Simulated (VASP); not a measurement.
Runs of VASP 6.6.1 on ScNb. The structure is that of space group P-6m2 (No. 187), or close to it. The cells are those of the table. 

```tsv
level	spin	cell	k mesh	gap on the mesh (eV)	pressure (GPa)
PBE	off	a = 3.066, b = 3.066, c = 5.072 Å, angles 90.0, 90.0, 120.0°, 2 atoms	7 × 6 × 4	none	-0.2
PBE	non-collinear, zero start, SOC	a = 3.066, b = 3.066, c = 5.072 Å, angles 90.0, 90.0, 120.0°, 2 atoms	3 × 3 × 2	-	-1.6
BLYP	off	a = 3.066, b = 3.066, c = 5.072 Å, angles 90.0, 90.0, 120.0°, 2 atoms	6 × 6 × 4	none	2.4
PBE	off	a = 3.116, b = 3.116, c = 5.155 Å, angles 90.0, 90.0, 120.0°, 2 atoms	6 × 6 × 4	none	(a)
```

Alike in all rows: task single point; potentials or basis VASP PAW PBE potentials, release 64 (Sc_sv, Nb_sv).

Problem. Fill in the values left out.

Solution. (a) -5.0.

Caveats: all runs use coarse meshes; the PAW data sets were made with another functional, which shifts forces and pressure a little (at least some runs).

A k mesh can miss the band edges, and rows without SOC leave out spin-orbit coupling on Nb.

A gap of «none» marks levels without a gap at the run's occupations.

Run times: 4 timed runs behind this (inputs of 2 atoms) took 18 to 48 s of wall time each, on one MPI rank of Intel Xeon (Emerald Rapids) or Intel Xeon 8481C. The hosts were shared with other jobs, which can slow a run.
